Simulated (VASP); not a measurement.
Crystal: Ga.

```
CELL_PARAMETERS angstrom
1.38300 -4.02650 0.00000
1.38300 4.02650 0.00000
-0.11745 0.00000 3.32993
ATOMIC_POSITIONS crystal
Ga 0.86900 0.13100 0.25000
Ga 0.13100 0.86900 0.75000
```

```yaml
Program: VASP 6.6.1
Task: relaxation of cell and atoms
Functional: RPBE
Potentials_or_basis: VASP PAW PBE potentials, release 64 (Ga_d)
Cutoff: 600 eV
k_mesh: 12 × 12 × 10
Occupations: fermi-dirac, width 0.1 eV
Spin: no spin polarisation
```

At the start: pressure 4.0 GPa; volume 18.54 Å³/atom.

Question: Where does the relaxation end?

Answer: Over 34 steps the energy falls by 21.4 meV/atom and the volume is 19.99 Å³/atom (+7.8 %); space group C2/c (No. 15, to 0.1 Å) before, Cmcm (No. 63, to 0.1 Å).

Step by step:
| step | energy change (eV) | largest force (eV/Å) | pressure (GPa) | volume (Å³) |
| --- | --- | --- | --- | --- |
| 1 | 0.0000 | 0.1910 | 3.97 | 37.09 |
| 2 | -0.0369 | 0.0691 | 0.63 | 39.60 |
| 3 | -0.0373 | 0.0340 | -0.51 | 40.61 |
| 4 | -0.0379 | 0.0474 | -0.16 | 40.23 |
| 5 | -0.0380 | 0.0507 | -0.04 | 40.17 |
| 6 | -0.0385 | 0.0291 | -0.19 | 40.13 |
| 7 | -0.0393 | 0.0325 | 0.23 | 40.00 |
| 8 | -0.0395 | 0.0385 | -0.29 | 40.15 |
| 9 | -0.0395 | 0.0374 | -0.18 | 40.13 |
| 10 | -0.0398 | 0.0254 | 0.03 | 40.08 |
| 11 | -0.0400 | 0.0124 | 0.08 | 40.02 |
| 12 | -0.0400 | 0.0047 | -0.10 | 40.07 |
| 13 | -0.0400 | 0.0009 | 0.00 | 40.10 |
| 14 | -0.0400 | 0.0069 | -0.20 | 40.16 |
| 15 | -0.0401 | 0.0018 | -0.17 | 40.13 |
| 16 | -0.0401 | 0.0049 | -0.14 | 40.12 |
| 17 | -0.0402 | 0.0124 | -0.04 | 40.09 |
| 18 | -0.0402 | 0.0148 | -0.12 | 40.09 |
| 19 | -0.0402 | 0.0199 | -0.17 | 40.07 |
| 20 | -0.0403 | 0.0170 | 0.02 | 39.99 |
| 21 | -0.0404 | 0.0147 | 0.09 | 39.92 |
| 22 | -0.0404 | 0.0103 | 0.25 | 39.79 |
| 23 | -0.0405 | 0.0070 | 0.09 | 39.78 |
| 24 | -0.0408 | 0.0006 | 0.23 | 39.74 |
| 25 | -0.0413 | 0.0165 | 0.40 | 39.67 |
| 26 | -0.0417 | 0.0160 | 0.19 | 39.75 |
| 27 | -0.0423 | 0.0153 | -0.02 | 39.94 |
| 28 | -0.0420 | 0.0133 | -0.52 | 40.32 |
| 29 | -0.0424 | 0.0151 | -0.17 | 40.06 |
| 30 | -0.0426 | 0.0087 | -0.13 | 40.03 |
| 31 | -0.0427 | 0.0046 | 0.06 | 39.97 |
| 32 | -0.0427 | 0.0021 | 0.07 | 39.97 |
| 33 | -0.0427 | 0.0011 | -0.14 | 39.98 |
| 34 | -0.0427 | 0.0028 | 0.01 | 39.98 |

Final structure:
```
Ga
1.0
     1.41318   -4.32114    0.02480
     1.41318    4.32114    0.02480
    -0.06294    0.00000    3.27210
Ga
2
Direct
  0.86773 0.13227 0.25000
  0.13227 0.86773 0.75000
```

Caveat: the PAW data sets were made with another functional, which shifts forces and pressure a little.

Run time: the RPBE cell relaxation behind this (2 atoms in its input) took 36 min (wall time) on one MPI rank of Intel Xeon 6975P-C (Granite Rapids). The command was `mpirun -np 1 vasp_std > vasp.out`. The host was shared with other jobs, which can slow a run.
